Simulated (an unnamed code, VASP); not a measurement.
**C in VASP and in the unnamed code**

The input INCAR:

```
  PREC = Accurate
  ENCUT = 520
  EDIFF = 1E-7
  ISMEAR = 0
  SIGMA = 0.05
  LREAL = F
  LASPH = T
  NELM = 60
  ALGO = Normal
  ISIF = 2
  LWAVE = F
  LCHARG = F
  GGA = CA
  NBANDS = 11
```

The input KPOINTS:

```
Automatic mesh
0
Gamma
  12 12 12
```

POSCAR

```
C
1.0
    0.0000000000      1.8522374245      1.6818315814
    1.8522374245      0.0000000000      1.6818315814
    1.8522374245      1.8522374245      0.0000000000
C
2
Direct
    0.5000000000      0.5000000000      0.5000000000
    0.7500000000      0.7500000000      0.7500000000
```

Input for the unnamed code:

```yaml
crystal:
  lattice:
    - [0.0, 1.8522374245, 1.6818315814]
    - [1.8522374245, 0.0, 1.6818315814]
    - [1.8522374245, 1.8522374245, 0.0]
  atoms:
    - { symbol: C, position: [0.5, 0.5, 0.5] }
    - { symbol: C, position: [0.75, 0.75, 0.75] }
basis:
  ecutwfc: 520.0
kpoints:
  mp_grid: { grid: [12, 12, 12] }
hamiltonian:
  xc: lda
  pseudopotentials: { kind: paw, paw: { folder: soft_1 } }
scf:
  occupations: { method: gaussian, width: 0.05 }
output:
  forces: true
  stress: true
  eigenvalues: true
```

Alike in both runs: task single point; functional LDA; k mesh 12 × 12 × 12; occupations gaussian, width 0.05 eV; no spin polarisation.

|  | VASP | unnamed code |
| --- | --- | --- |
| version | VASP 6.6.1 | unnamed code |
| potentials or method | VASP PAW LDA potentials, release 64 (C), cutoff 520 eV | scalar-relativistic, plane waves, PAW |
| valence electrons in the cell | 8 | 8 |

```csv
,VASP,unnamed code,unnamed code less VASP
gap on the k mesh at the Fermi level (eV),1.77,1.78,+0.012
least direct gap on the mesh (eV),3.95,3.95,-0.002
pressure (GPa),-18.5,-19.9,-1.43
"traceless stress, the component that is largest in VASP (GPa)",52.57,52.66,+0.087
```

LDA's correlation is that of Perdew and Zunger in VASP and of Perdew and Wang (1992) in the unnamed code.

Time and hardware:

|  | VASP | unnamed code |
| --- | --- | --- |
| wall time | not given | 1.2 s |
| run on | 1 core | 1 thread |
| processor | Intel Xeon 8259CL | Arm Neoverse V2 |
| launch command | `mpirun -np 1 vasp_std > vasp.out` | `dft run input.yaml --threads 1 --pin off --max-ram 2048MiB --backend cpu --events-out ev --progress --plain --runs-dir out` |

Each time is that of a single run on a host shared with other jobs, which can slow it. A time includes anything else that the run computed. The unnamed code was a development build.
